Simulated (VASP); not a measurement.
A run of VASP 6.6.1 is set up as follows.

The input INCAR:

```
SYSTEM = PtSe2
  PREC = Accurate
  ENCUT = 400
  EDIFF = 1E-6
  ISMEAR = 0
  SIGMA = 0.03
  LREAL = .FALSE.
  LASPH = .TRUE.
  NELM = 120
  ALGO = Normal
  ISIF = 2
  LWAVE = .FALSE.
  LCHARG = .FALSE.
  LDIPOL = .TRUE.
  IDIPOL = 3
  DIPOL = 0.5 0.5 0.286
  GGA = PE
  IVDW = 12
  NBANDS = 18
  GGA_COMPAT = .FALSE.
  NELMDL = -8
```

The input KPOINTS:

```
regular mesh
0
G
  12 12 1
  0 0 0
```

POSCAR

```
PtSe2
1.0
    3.7069206458      0.0000000000      0.0000000000
   -1.8534603229      3.2102874491      0.0000000000
    0.0000000000      0.0000000000     29.0400000030
Se Pt
2 1
Direct
    0.3333333333      0.6666666667      0.2405458529
    0.6666666667      0.3333333333      0.3317681967
    0.0000000000      0.0000000000      0.2861570248
```

Potentials or basis: VASP PAW PBE potentials, release 64 (Se, Pt).

Run with:

```sh
$ cat potpaw_PBE.64/Se/POTCAR potpaw_PBE.64/Pt/POTCAR > POTCAR
$ mpirun -np 1 vasp_std > vasp.out
```

Problem. Estimate the band gap on the k mesh.

Solution. 1.37 eV (least direct gap 1.66 eV).

Problem. Estimate the dispersion energy per atom.

Solution. -0.299 eV.

Caveat: spin-orbit coupling is left out, which moves the levels of the heavy elements.

Time and hardware: the PBE+D3(BJ) single point behind this (3 atoms in its input) took 4.5 min on one MPI rank of Intel Xeon 8481C. The host was shared with other jobs, which can slow a run.
